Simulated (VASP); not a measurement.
Set up this calculation in VASP 6.6.1, as the native input.

```
Task                   : single point
Functional             : PBE
Potentials or basis    : VASP PAW PBE potentials, release 64 (Pt)
Cutoff                 : 500 eV
k mesh                 : 6 × 6 × 6
Occupations            : methfessel-paxton, width 0.1 eV
Spin                   : no spin polarisation
Dipole correction      : no
Further INCAR settings : ALGO = Normal; EDIFF = 1e-06; NBANDS = 94
```

The structure of Pt lies in POSCAR:

```
Pt
1.0
   -3.9695466962      3.9695466962      3.9695466962
    3.9695466962     -3.9695466962      3.9695466962
    3.9695466962      3.9695466962     -3.9695466962
Pt
16
Direct
    0.0000000000      0.0000000000      0.0000000000
    0.0000000000      0.2500000000      0.7500000000
    0.0000000000      0.5000000000      0.5000000000
    0.0000000000      0.7500000000      0.2500000000
    0.2500000000      0.0000000000      0.7500000000
    0.2500000000      0.2500000000      0.5000000000
    0.2500000000      0.5000000000      0.2500000000
    0.2500000000      0.7500000000      0.0000000000
    0.5000000000      0.0000000000      0.5000000000
    0.5000000000      0.2500000000      0.2500000000
    0.5000000000      0.5000000000      0.0000000000
    0.5000000000      0.7500000000      0.7500000000
    0.7500000000      0.0000000000      0.2500000000
    0.7500000000      0.2500000000      0.0000000000
    0.7500000000      0.5000000000      0.7500000000
    0.7500000000      0.7500000000      0.5000000000
```

One way to write it, as run:

INCAR

```
SYSTEM = Pt
PREC     = Accurate       ! precision mode
ENCUT    = 500            ! plane-wave cutoff, eV
EDIFF    = 1E-6           ! SCF threshold, eV
ISMEAR   = 1              ! smearing method
SIGMA    = 0.1            ! smearing width, eV
LREAL    = .False.        ! projectors in reciprocal space
LASPH    = .True.         ! aspherical terms in the spheres
NELM     = 120            ! most SCF steps
ALGO     = Normal         ! electronic algorithm
ISIF     = 2              ! what is computed and relaxed
LWAVE    = .False.        ! write WAVECAR
LCHARG   = .False.        ! write CHGCAR
GGA      = PE             ! functional
NBANDS   = 94             ! bands
GGA_COMPAT= .False.
```

KPOINTS

```
Automatic mesh
0
Gamma
  6 6 6
  0 0 0
```

Potentials or basis: VASP PAW PBE potentials, release 64 (Pt).

The run is started by

```bash
$ cat potpaw_PBE.64/Pt/POTCAR > POTCAR
$ mpirun -np 1 vasp_std > vasp.out
```

It gave:

```yaml
Pressure: -0.4 GPa
Band_gap_on_the_k_mesh: zero (bands 80 and 81 overlap by 0.68 eV)
```

Caveat: spin-orbit coupling is left out, which moves the levels of the heavy elements.

It took 14 min on 1 thread of Oxide Virtual Turin-like Processor, with other jobs on the host, peak memory 0.44 GiB.
